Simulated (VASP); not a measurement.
# Cu3Pd (P1) in VASP: a series of runs

Runs on Cu3Pd. Level: LDA. Tasks: single point.

Program: VASP 6.6.1. These are calculated values, not measurements. Logs are shortened: lines on timing, memory, paths and dates and some standing lists are left out, and cuts for length are marked.

## 1. The cell of the first run

The typed cell holds 4 atoms: a = 3.697 Å, b = 3.697 Å, c = 3.659 Å, α = 90.00°, β = 90.00°, γ = 90.00°.

## 2. Single point, LDA

The input, INCAR:

```
SYSTEM = Cu3Pd
  PREC = Accurate
  ENCUT = 520
  EDIFF = 1E-6
  ISMEAR = -1
  SIGMA = 0.08
  LREAL = .False.
  LASPH = .True.
  NELM = 120
  ALGO = Normal
  ISIF = 2
  LWAVE = .False.
  LCHARG = .True.
  GGA = CA
  LELF = .True.
  LVHAR = .True.
  NBANDS = 30
  GGA_COMPAT = .False.
```

The input, KPOINTS:

```
Automatic mesh
0
Gamma
  5 5 5
  0 0 0
```

The input, POSCAR:

```
Cu3Pd
1.0
    3.6970000000      0.0000000000      0.0000000000
    0.0000000000      3.6970000000      0.0000000000
    0.0000000000      0.0000000000      3.6590000000
Cu Pd
3 1
Direct
    0.0051728428      0.4939145253      0.4989775895
    0.4947892886      0.0035009467      0.5007543045
    0.4974187179      0.5048655667      0.0000522001
    0.0015639708     -0.0013621856      0.0001287237
```

Potentials or basis: VASP PAW LDA potentials, release 64 (Cu, Pd).

Command:

```sh
$ cat potpaw_LDA.64/Cu/POTCAR potpaw_LDA.64/Pd/POTCAR > POTCAR
$ mpirun -np 1 vasp_std > vasp.out
```

OUTCAR:

```text
SYSTEM = Cu3Pd
   PREC = Accurate
   ENCUT = 520
   EDIFF = 1E-6
   ISMEAR = -1
   LREAL = .False.
   LASPH = .True.
   NELM = 120
   ISIF = 2
   GGA = CA

 ion  position               nearest neighbor table
   1  0.005  0.494  0.499-   2 2.56   3 2.58   3 2.58   4 2.59   4 2.59   4 2.61   2 2.61   4 2.62
                             2 2.62   3 2.62   3 2.62   2 2.67
   2  0.495  0.004  0.501-   1 2.56   4 2.58   4 2.58   3 2.60   3 2.60   3 2.60   3 2.61   1 2.61
                             1 2.62   4 2.62   4 2.62   1 2.67
   3  0.497  0.505  0.000-   1 2.58   1 2.58   4 2.59   2 2.60   2 2.60   2 2.60   2 2.61   4 2.61
                             1 2.62   4 2.62   1 2.62   4 2.64
   4  0.002  0.999  0.000-   2 2.58   2 2.58   1 2.59   3 2.59   1 2.59   3 2.61   1 2.61   1 2.62
                             2 2.62   3 2.62   2 2.62   3 2.64

  LATTYP: Found a simple tetragonal cell.
 ALAT       =     3.6970000000
 C/A-ratio  =     0.9897213957

  Lattice vectors:

 A1 = (   3.6970000000,   0.0000000000,   0.0000000000)
 A2 = (   0.0000000000,   3.6970000000,   0.0000000000)
 A3 = (   0.0000000000,   0.0000000000,   3.6590000000)

Analysis of symmetry for initial positions (statically):
=====================================================================
 Subroutine PRICEL returns:
 Original cell was already a primitive cell.

 Routine SETGRP: Setting up the symmetry group for a
 simple tetragonal supercell.

 Subroutine GETGRP returns: Found  1 space group operations
 (whereof  1 operations were pure point group operations)
 out of a pool of 16 trial point group operations.

The static configuration has the point symmetry C_1 .

Analysis of symmetry for dynamics (positions and initial velocities):
=====================================================================
 Subroutine PRICEL returns:
 Original cell was already a primitive cell.

 Routine SETGRP: Setting up the symmetry group for a
 simple tetragonal supercell.

 Subroutine GETGRP returns: Found  1 space group operations
 (whereof  1 operations were pure point group operations)
 out of a pool of 16 trial point group operations.

The dynamic configuration has the point symmetry C_1 .

 Subroutine INISYM returns: Found  1 space group operations
 (whereof  1 operations are pure point group operations),
 and found     1 'primitive' translations

----------------------------------------------------------------------------------------

                                     Primitive cell

  volume of cell :      50.0105

  direct lattice vectors                    reciprocal lattice vectors
     3.697000000  0.000000000  0.000000000     0.270489586  0.000000000  0.000000000
     0.000000000  3.697000000  0.000000000     0.000000000  0.270489586  0.000000000
     0.000000000  0.000000000  3.659000000     0.000000000  0.000000000  0.273298715

  length of vectors
     3.697000000  3.697000000  3.659000000     0.270489586  0.270489586  0.273298715

  position of ions in fractional coordinates (direct lattice)
     0.005172843  0.493914525  0.498977590
     0.494789289  0.003500947  0.500754304
     0.497418718  0.504865567  0.000052200
     0.001563971  0.998637814  0.000128724

  ion indices of the primitive-cell ions
   primitive index   ion index
                 1           1
                 2           2
                 3           3
                 4           4

----------------------------------------------------------------------------------------

 KPOINTS: Automatic mesh

Automatic generation of k-mesh.
 Grid dimensions read from file:
 generate k-points for:    5    5    5

 Generating k-lattice:

  Cartesian coordinates                     Fractional coordinates (reciprocal lattice)
     0.054097917  0.000000000  0.000000000     0.200000000  0.000000000  0.000000000
     0.000000000  0.054097917  0.000000000     0.000000000  0.200000000  0.000000000
     0.000000000  0.000000000  0.054659743     0.000000000  0.000000000  0.200000000

  Length of vectors
     0.054097917  0.054097917  0.054659743

  Shift w.r.t. Gamma in fractional coordinates (k-lattice)
     0.000000000  0.000000000  0.000000000

 Subroutine IBZKPT returns following result:
 ===========================================

 Found     63 irreducible k-points:

 Following reciprocal coordinates:
            Coordinates               Weight
  0.000000  0.000000  0.000000      1.000000
  0.200000  0.000000  0.000000      2.000000
  0.000000  0.200000  0.000000      2.000000
  0.400000  0.000000  0.000000      2.000000
  0.000000  0.400000  0.000000      2.000000
  0.200000  0.200000  0.000000      2.000000
[... 16 lines left out ...]
  0.200000  0.200000  0.200000      2.000000
 -0.200000  0.200000  0.200000      2.000000
 [... further k-points ...]
   k-points           NKPTS =     63   k-points in BZ     NKDIM =     63   number of bands    NBANDS=     30
   number of dos      NEDOS =    301   number of ions     NIONS =      4
   total plane-waves  NPLWV =  21952
   dimension x,y,z NGX =    28 NGY =   28 NGZ =   28
   dimension x,y,z NGXF=    56 NGYF=   56 NGZF=   56
   ions per type =               3   1
   NGX,Y,Z   is equivalent  to a cutoff of  12.59, 12.59, 12.72 a.u.
   NGXF,Y,Z  is equivalent  to a cutoff of  25.18, 25.18, 25.44 a.u.
 SYSTEM =  Cu3Pd
   PREC   = accura    normal or accurate (medium, high low for compatibility)
   ISTART =      0    job   : 0-new  1-cont  2-samecut
   ICHARG =      2    charge: 1-file 2-atom 10-const
   ISPIN  =      1    spin polarized calculation?
   LNONCOLLINEAR =      F non collinear calculations
   LSORBIT =      F    spin-orbit coupling
   LASPH  =      T    aspherical Exc in radial PAW
   ENCUT  =  520.0 eV  38.22 Ry    6.18 a.u.   6.87  6.87  6.80*2*pi/ulx,y,z
   NELM   =    120;   NELMIN=  2; NELMDL= -5     # of ELM steps
   EDIFF  = 0.1E-05   stopping-criterion for ELM
   LREAL  =      F    real-space projection
   EDIFFG = 0.1E-04   stopping-criterion for IOM
   NSW    =      0    number of steps for IOM
   IBRION =     -1    ionic relax: 0-MD 1-quasi-New 2-CG
   NFREE  =      0    steps in history (QN), initial steepest desc. (CG)
   ISIF   =      2    stress and relaxation
   ISYM   =      2    0-nonsym 1-usesym 2-fastsym
   POTIM  = 0.5000    time-step for ionic-motion
   TEBEG  =    0.0;   TEEND  =   0.0 temperature during run
   PSTRESS=    0.0 pullay stress
   NELECT =      43.0000    total number of electrons
   NUPDOWN=      -1.0000    fix difference up-down
   EMIN   =  10.00;   EMAX   =-10.00  energy-range for DOS
   EFERMI =   0.00;   METHOD = LEGACY
   ISMEAR =    -1;   SIGMA  =   0.08  broadening in eV -4-tet -1-fermi 0-gaus
   EFERMI_NEDOS =   21; number of points for ismear=-14 and -15
   IALGO  =     38    algorithm
   IMIX   =      4    mixing-type and parameters
     AMIX     =   0.40;   BMIX     =  1.00
     AMIX_MAG =   1.60;   BMIX_MAG =  1.00
  volume/ion in A,a.u.               =      12.50        84.37
  Fermi-wavevector in a.u.,A,eV,Ry     =   1.556720  2.941775 32.972054  2.423378
  Thomas-Fermi vector in A             =   2.660475
   LORBIT       =      0    0 simple, 1 ext, 2 COOP (PROOUT), +10 PAW based schemes
   GGA     = CA    functional components
   LHFCALC =     F    Hartree Fock is set to
   AEXX    =    0.0000 exact exchange contribution
   IVDW    =     0    specifies the selected vdW correction
   LEPSILON=     F    determine dielectric tensor
   LRPA    =     F    only Hartree local field effects (RPA)
 non-spin polarized calculation
  energy-cutoff  :      520.00
  volume of cell :       50.01
 maximum number of plane-waves:      1359
   NGX = 13   NGY = 13   NGZ = 13

 number of electron      43.0000011 magnetization

 Free energy of the ion-electron system (eV)
  ---------------------------------------------------
  ext. energy  EPLUGINS =         0.00000000
  ---------------------------------------------------
  free energy    TOTEN  =       -20.94817312 eV

  energy without entropy =      -20.92400489  energy(sigma->0) =      -20.93608900

 E-fermi :   8.0383     XC(G=0): -13.2283

 val. band max:        8.0258769306   @ k =   0.4000   0.4000   0.0000
 cond. band min:       8.0751101739   @ k =   0.0000  -0.4000   0.4000
 fundamental gap:      0.0492332433
 Fermi energy:         8.0383262196

 k-point     1 :       0.0000    0.0000    0.0000
  band No.  band energies     occupation
      1      -0.7355      2.00000
      2       2.7516      2.00000
      3       2.7577      2.00000
      4       3.4696      2.00000
      5       3.4736      2.00000
      6       3.4755      2.00000
[... 22 lines left out ...]
     29      19.9665      0.00000
     30      20.0628      0.00000

 k-point     2 :       0.2000    0.0000    0.0000
  band No.  band energies     occupation
      1      -0.2571      2.00000
      2       2.9057      2.00000
      3       2.9763      2.00000
      4       3.6091      2.00000
      5       3.6350      2.00000
      6       3.6474      2.00000
[... 22 lines left out ...]
     29      19.1960      0.00000
     30      19.2097      0.00000

 k-point     3 :       0.0000    0.2000    0.0000
  band No.  band energies     occupation
      1      -0.2570      2.00000
      2       2.9063      2.00000
      3       2.9763      2.00000
      4       3.6097      2.00000
      5       3.6359      2.00000
      6       3.6474      2.00000
[... 22 lines left out ...]
     29      19.2080      0.00000
     30      19.2209      0.00000

 k-point     4 :       0.4000    0.0000    0.0000
  band No.  band energies     occupation
      1       1.0645      2.00000
      2       2.5902      2.00000
      3       3.4183      2.00000
      4       3.9352      2.00000
      5       4.0986      2.00000
      6       4.1426      2.00000
[... 616 lines left out ...]
     29      20.1217      0.00000
     30      21.5517      0.00000

 k-point    23 :       0.2000    0.2000    0.2000
  band No.  band energies     occupation
      1       0.6377      2.00000
      2       3.2854      2.00000
      3       3.2968      2.00000
      4       3.8434      2.00000
      5       3.8555      2.00000
      6       3.9101      2.00000
[... 22 lines left out ...]
     29      19.3457      0.00000
     30      19.9716      0.00000

 k-point    24 :      -0.2000    0.2000    0.2000
  band No.  band energies     occupation
      1       0.6378      2.00000
      2       3.2847      2.00000
      3       3.2984      2.00000
      4       3.8395      2.00000
      5       3.8579      2.00000
      6       3.9121      2.00000
[... 22 lines left out ...]
     29      19.3459      0.00000
     30      19.9715      0.00000

 [... further k-points ...]
[... 5 lines left out ...]
  --------------------------------------------------------------------------------------
  -------------------------------------------------------------------------------------
  Total       -2.8509634     -2.8589059     -2.7649619     -0.0255671      0.0014829     -0.0028438
  in kB      -91.3357748    -91.5902264    -88.5805605     -0.8190876      0.0475059     -0.0911067
  external PRESSURE =     -90.5021872 kB  Pullay stress =       0.0000000 kB

 VOLUME and BASIS-vectors are now :
 -----------------------------------------------------------------------------
  energy-cutoff  :      520.00
  volume of cell :       50.01
      direct lattice vectors                 reciprocal lattice vectors
     3.697000000  0.000000000  0.000000000     0.270489586  0.000000000  0.000000000
     0.000000000  3.697000000  0.000000000     0.000000000  0.270489586  0.000000000
     0.000000000  0.000000000  3.659000000     0.000000000  0.000000000  0.273298715

 POSITION                                       TOTAL-FORCE (eV/Angst)
 -----------------------------------------------------------------------------------
      0.01912      1.82600      1.82576        -0.138954      0.150749      0.027346
      1.82924      0.01294      1.83226         0.197211     -0.058991     -0.015431
      1.83896      1.86649      0.00019         0.132972     -0.109058     -0.002943
      0.00578      3.69196      0.00047        -0.191229      0.017300     -0.008972
 -----------------------------------------------------------------------------------
    total drift:                                0.001248     -0.001685     -0.000120

  FREE ENERGIE OF THE ION-ELECTRON SYSTEM (eV)
  ---------------------------------------------------
  free  energy   TOTEN  =       -20.9481731166 eV

  energy  without entropy=      -20.9240048854  energy(sigma->0) =      -20.93608900
```

It took 3.1 min on 1 thread of Intel Xeon 8259CL, shared host; peak memory 0.2 GiB.

Results:

| Property | Result |
| --- | --- |
| Free energy | -20.9482 eV |
| Pressure | -9.1 GPa |
| Largest force | 0.207 eV/Å |
| Band gap on the k mesh | zero (an odd number of electrons rules out a gap without spin polarisation) |

Forces on the atoms (eV/Å):
```
Cu  -0.139  0.151  0.027
Cu   0.197 -0.059 -0.015
Cu   0.133 -0.109 -0.003
Pd  -0.191  0.017 -0.009
```

Levels at points of the mesh, in eV from the Fermi level:
| k point | band 19 | band 20 | band 21 | band 22 | band 23 | band 24 |
| --- | --- | --- | --- | --- | --- | --- |
| (0.00, 0.00, 0.00) | -0.57 | -0.52 | -0.52 | 1.89 | 1.89 | 2.09 |

Caveat: the cell stands under tension.

## 3. Single point, LDA

The input, INCAR:

```
PREC = Accurate
ENCUT = 520
EDIFF = 1E-6
ISMEAR = -1
SIGMA = 0.08
LREAL = F
LASPH = T
NELM = 120
ALGO = Normal
ISIF = 2
LWAVE = F
LCHARG = T
GGA = CA
LELF = T
LVHAR = T
NBANDS = 30
GGA_COMPAT = F
```

The input, KPOINTS:

```
Automatic mesh
0
Gamma
  5 5 5
```

The input, POSCAR:

```
Cu3Pd
1.0
    3.6970000000      0.0000000000      0.0000000000
    0.0000000000      3.6970000000      0.0000000000
    0.0000000000      0.0000000000      3.6590000000
Cu Pd
3 1
Direct
    0.0100321883      0.4881728428      0.4980185843
    0.4900284014      0.0068680011      0.5014730801
    0.4951390316      0.5094817420      0.0000978409
    0.0028666486     -0.0027005680      0.0002451489
```

Potentials or basis: VASP PAW LDA potentials, release 64 (Cu, Pd).

Command:

```sh
$ cat potpaw_LDA.64/Cu/POTCAR potpaw_LDA.64/Pd/POTCAR > POTCAR
$ mpirun -np 1 vasp_std > vasp.out
```

Run time: 2.9 min. Hardware: 1 thread of Intel Xeon 8259CL, shared host; peak memory 0.2 GiB.

The run converged. Its results:

| Property | Result |
| --- | --- |
| Free energy | -20.9276 eV |
| Pressure | -8.8 GPa |
| Largest force | 0.402 eV/Å |
| Band gap on the k mesh | zero (an odd number of electrons rules out a gap without spin polarisation) |

Forces on the atoms (eV/Å):
```
Cu  -0.269  0.294  0.053
Cu   0.378 -0.119 -0.030
Cu   0.252 -0.211 -0.006
Pd  -0.361  0.036 -0.017
```

Stress tensor (GPa, compression positive):
```
-8.84 -0.30 -0.03
-0.30 -8.93  0.02
-0.03  0.02 -8.67
```

Levels at points of the mesh, in eV from the Fermi level:
```csv
k point,band 18,band 19,band 20,band 21,band 22,band 23,band 24,band 25
"(0.00, 0.00, 0.00)",-0.97,-0.58,-0.53,-0.53,1.89,1.91,2.09,8.08
```

Caveat: the cell stands under tension.

## 4. Single point, LDA

The input, INCAR:

```
SYSTEM = Cu3Pd
PREC = Accurate ; ENCUT = 520
EDIFF = 1E-6 ; ISMEAR = -1
SIGMA = 0.08 ; LREAL = .FALSE.
LASPH = .TRUE. ; NELM = 120
ALGO = Normal ; ISIF = 2
LWAVE = .FALSE. ; LCHARG = .FALSE.
GGA = CA ; NBANDS = 30
GGA_COMPAT = .FALSE.
```

The input, KPOINTS:

```
Automatic mesh
0
G
  5 5 5
  0 0 0
```

The input, POSCAR:

```
Cu3Pd
1.0
    3.6970000000      0.0000000000      0.0000000000
    0.0000000000      3.6970000000      0.0000000000
    0.0000000000      0.0000000000      3.6590000000
Cu Pd
3 1
Direct
    0.0142777928      0.4831081958      0.4971817436
    0.4861365972      0.0099626724      0.5021224378
    0.4934317014      0.5136102245      0.0001298169
    0.0036748715     -0.0039894509      0.0003380705
```

Potentials or basis: VASP PAW LDA potentials, release 64 (Cu, Pd).

Command:

```sh
$ cat potpaw_LDA.64/Cu/POTCAR potpaw_LDA.64/Pd/POTCAR > POTCAR
$ mpirun -np 1 vasp_std > vasp.out
```

OUTCAR:

```text
SYSTEM = Cu3Pd
   PREC = Accurate
   ENCUT = 520
   EDIFF = 1E-6
   ISMEAR = -1
   LREAL = .FALSE.
   LASPH = .TRUE.
   NELM = 120
   ISIF = 2
   GGA = CA

 ion  position               nearest neighbor table
   1  0.014  0.483  0.497-   2 2.47   3 2.54   3 2.56   4 2.56   4 2.58   2 2.61   2 2.62   4 2.63
                             4 2.64   3 2.65   3 2.67   2 2.76
   2  0.486  0.010  0.502-   1 2.47   4 2.55   4 2.56   3 2.59   3 2.60   3 2.61   1 2.61   3 2.62
                             1 2.62   4 2.64   4 2.65   1 2.76
[... 991 lines left out ...]
 [... further k-points ...]
[... 5 lines left out ...]
  --------------------------------------------------------------------------------------
  -------------------------------------------------------------------------------------
  Total       -2.6132930     -2.6752266     -2.6173437     -0.1888449      0.0109187     -0.0209505
  in kB      -83.7215732    -85.7057266    -83.8513453     -6.0499894      0.3498006     -0.6711887
  external PRESSURE =     -84.4262151 kB  Pullay stress =       0.0000000 kB

 VOLUME and BASIS-vectors are now :
 -----------------------------------------------------------------------------
  energy-cutoff  :      520.00
  volume of cell :       50.01
      direct lattice vectors                 reciprocal lattice vectors
     3.697000000  0.000000000  0.000000000     0.270489586  0.000000000  0.000000000
     0.000000000  3.697000000  0.000000000     0.000000000  0.270489586  0.000000000
     0.000000000  0.000000000  3.659000000     0.000000000  0.000000000  0.273298715

 POSITION                                       TOTAL-FORCE (eV/Angst)
 -----------------------------------------------------------------------------------
      0.05278      1.78605      1.81919        -0.386519      0.428052      0.075946
      1.79725      0.03683      1.83727         0.533279     -0.181725     -0.043807
      1.82422      1.89882      0.00048         0.344048     -0.303458     -0.008539
      0.01359      3.68225      0.00124        -0.490808      0.057132     -0.023599
 -----------------------------------------------------------------------------------
    total drift:                                0.001964      0.001252      0.000679

  FREE ENERGIE OF THE ION-ELECTRON SYSTEM (eV)
  ---------------------------------------------------
  free  energy   TOTEN  =       -20.8998821588 eV

  energy  without entropy=      -20.8757071597  energy(sigma->0) =      -20.88779466
```

Wall time 2.8 min (1 thread of Intel Xeon 8259CL, shared host); peak memory 0.2 GiB.

Results:

```
Free energy            : -20.8999 eV
Pressure               : -8.4 GPa
Largest force          : 0.582 eV/Å
Band gap on the k mesh : zero (an odd number of electrons rules out a gap without spin polarisation)
```

Forces in eV/Å, atoms in the order of the input:
```
Cu  -0.387  0.428  0.076
Cu   0.533 -0.182 -0.044
Cu   0.344 -0.303 -0.009
Pd  -0.491  0.057 -0.024
```

Levels at points of the mesh, in eV from the Fermi level:
| k point | band 19 | band 20 | band 21 | band 22 | band 23 | band 24 |
| --- | --- | --- | --- | --- | --- | --- |
| (0.00, 0.00, 0.00) | -0.58 | -0.53 | -0.53 | 1.91 | 1.93 | 2.10 |

Caveat: the cell stands under tension.

## 5. The runs side by side

```csv
cell,gap on the mesh (eV),pressure (GPa),largest force (eV/Å)
"as given, atomic positions A",none,-9.1,0.21
"as given, atomic positions B",none,-8.8,0.40
"as given, atomic positions C",none,-8.4,0.58
```

Alike in all rows: task single point; level LDA; potentials or basis VASP PAW LDA potentials, release 64 (Cu, Pd); no spin polarisation; k mesh 5 × 5 × 5; cutoff (eV) 520; smearing fermi-dirac 0.08 eV.

Caveats: the cell stands under tension.

Total energies depend on the potentials used, so only differences within one code and one set of settings carry meaning.

The gap in the log of VASP goes by the Fermi energy; the results here count the filled bands.